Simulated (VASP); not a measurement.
Write the native input for VASP 6.6.1 that does the following.

```yaml
Task: single point
Functional: LDA
Potentials_or_basis: VASP PAW LDA potentials, release 64 (Co_sv)
Cutoff: 690 eV
k_mesh: 15 × 15 × 8
Occupations: methfessel-paxton, width 0.1 eV
Spin: collinear spin, ferromagnetic start
Starting_moments: "[1.558, 1.558] μB"
Dipole_correction: no
Further_INCAR_settings: ALGO = Normal; EDIFF = 1e-06; NBANDS = 28
```

The structure of Co lies in POSCAR:

```
Co
1.0
    2.4273810165      0.0000000000      0.0000000000
   -1.2136905082      2.1021736250      0.0000000000
    0.0000000000      0.0000000000      3.9230481332
Co
2
Direct
    0.3333333333      0.6666666667      0.2500000000
    0.6666666667      0.3333333333      0.7500000000
```

The input as run:

INCAR

```
PREC     = Accurate       # precision mode
ENCUT    = 690            # plane-wave cutoff, eV
EDIFF    = 1E-6           # SCF threshold, eV
ISMEAR   = 1              # smearing method
SIGMA    = 0.1            # smearing width, eV
LREAL    = False          # projectors in reciprocal space
LASPH    = True           # aspherical terms in the spheres
NELM     = 200            # most SCF steps
ALGO     = Normal         # electronic algorithm
ISIF     = 2              # what is computed and relaxed
LWAVE    = False          # write WAVECAR
LCHARG   = True           # write CHGCAR
ISPIN    = 2              # spin polarisation
MAGMOM   = 1.558 1.558    # initial moments
LORBIT   = 11             # projections on sites
LMAXMIX  = 4              # l up to which the mixer works
LELF     = True           # ELF
LVHAR    = True         
NBANDS   = 28             # bands
GGA_COMPAT= False
```

KPOINTS

```
Automatic mesh
0
Gamma
  15 15 8
```

Potentials or basis: VASP PAW LDA potentials, release 64 (Co_sv).

Launch:

```bash
$ cat potpaw_LDA.64/Co_sv/POTCAR > POTCAR
$ mpirun -np 1 vasp_std > vasp.out
```

Results of the run:

* Pressure: -1.2 GPa
* Net moment: 3.01 μB per cell
* Site moments: Co +1.53 μB
* Valence electrons inside the program's atomic spheres: Co 15.14

Wall time 120 s on 1 thread of Intel(R) Xeon(R) Platinum 8488C (Sapphire Rapids) (shared host), peak memory 0.25 GiB.
